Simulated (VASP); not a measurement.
Input of a VASP 6.6.1 run:

Contents of INCAR:

```
SYSTEM = S
PREC = Accurate
ENCUT = 400
EDIFF = 1E-8
ISMEAR = -1
SIGMA = 0.05
LREAL = .FALSE.
LASPH = .TRUE.
NELM = 120
ALGO = Normal
ISIF = 2
LWAVE = .FALSE.
LCHARG = .FALSE.
LEFG = .TRUE.
NBANDS = 13
GGA_COMPAT = .FALSE.
```

The input KPOINTS:

```
Automatic mesh
0
G
  12 12 12
  0 0 0
```

File POSCAR:

```
S
1.0
    0.0000000000      2.9342090381      2.9342090381
    2.9342090381      0.0000000000      2.9342090381
    2.9342090381      2.9342090381      0.0000000000
S
2
Direct
    0.0000000000      0.0000000000      0.0000000000
    0.2500000000      0.2500000000      0.2500000000
```

Potentials or basis: VASP PAW LDA potentials, release 64 (S).

Launch:

```sh
$ cat potpaw_LDA.64/S/POTCAR > POTCAR
$ mpirun -np 1 vasp_std > vasp.out
```

Problem. What does it give for the band gap on the k mesh?

Solution. Zero (bands 6 and 7 overlap by 1.10 eV).

Problem. Estimate the pressure.

Solution. -5.2 GPa.

Caveat: the cell stands under tension.

Run time: the VASP run behind this (2 atoms in its input) took 28 s of wall time on one MPI rank of Intel Xeon 8481C. The host was shared with other jobs, which can slow a run.
